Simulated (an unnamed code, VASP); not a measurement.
One calculation of Ta2N, two programs

```
CELL_PARAMETERS angstrom
5.26415 0.00000 0.00000
-2.63207 4.55889 0.00000
0.00000 0.00000 4.81828
ATOMIC_POSITIONS crystal
Ta 0.69083 0.69083 0.75260
Ta 0.00000 0.30917 0.75260
Ta 0.30917 0.00000 0.75260
Ta 0.30917 0.30917 0.24740
Ta 0.00000 0.69083 0.24740
Ta 0.69083 0.00000 0.24740
N 0.66667 0.33333 0.50000
N 0.33333 0.66667 0.50000
N 0.00000 0.00000 0.00000
```

Alike in both runs: task single point; functional LDA; k mesh 9 × 9 × 8; occupations gaussian, width 0.15 eV; no spin polarisation.

|  | VASP | unnamed code |
| --- | --- | --- |
| version | VASP 6.6.1 | unnamed code |
| potentials or method | VASP PAW LDA potentials, release 64 (Ta_pv, N), cutoff 520 eV | scalar-relativistic, plane waves, PAW |
| valence electrons in the cell | 81 | 93 |

The unnamed code gave:

| Property | Result |
| --- | --- |
| gap on the k mesh at the Fermi level (eV) | none |
| pressure (GPa) | 6.4 |
| traceless stress, the component that is largest in VASP (GPa) | 2.10 |
| rms of the force components (eV/Å) | 1.929 |

Q: Estimate VASP's values.

A: gap on the k mesh at the Fermi level (eV): none; pressure (GPa): 8.1; traceless stress, the component that is largest in VASP (GPa): 2.13; rms of the force components (eV/Å): 1.950.

LDA's correlation is that of Perdew and Zunger in VASP and of Perdew and Wang (1992) in the unnamed code. Atom by atom the forces differ by 0.021 eV/Å (rms over components). A gap of «none» marks a metal or a gap that the smearing closes. VASP's potentials hold 81 valence electrons a cell and the unnamed code's 93, so a difference there can come from the potentials and not from the codes.

Spin-orbit coupling is off throughout.

Run times:

- unnamed code: 7.6 s of wall time on 4 threads of an AMD EPYC 7R43 (Zen 3), started by `dft run input.yaml --threads 4 --pin off --max-ram 8192MiB --backend cpu --events-out ev --progress --plain --runs-dir out`.

Each time is that of a single run on a shared host, so it is rough. A time includes anything else that the run computed. The unnamed code was a development build.
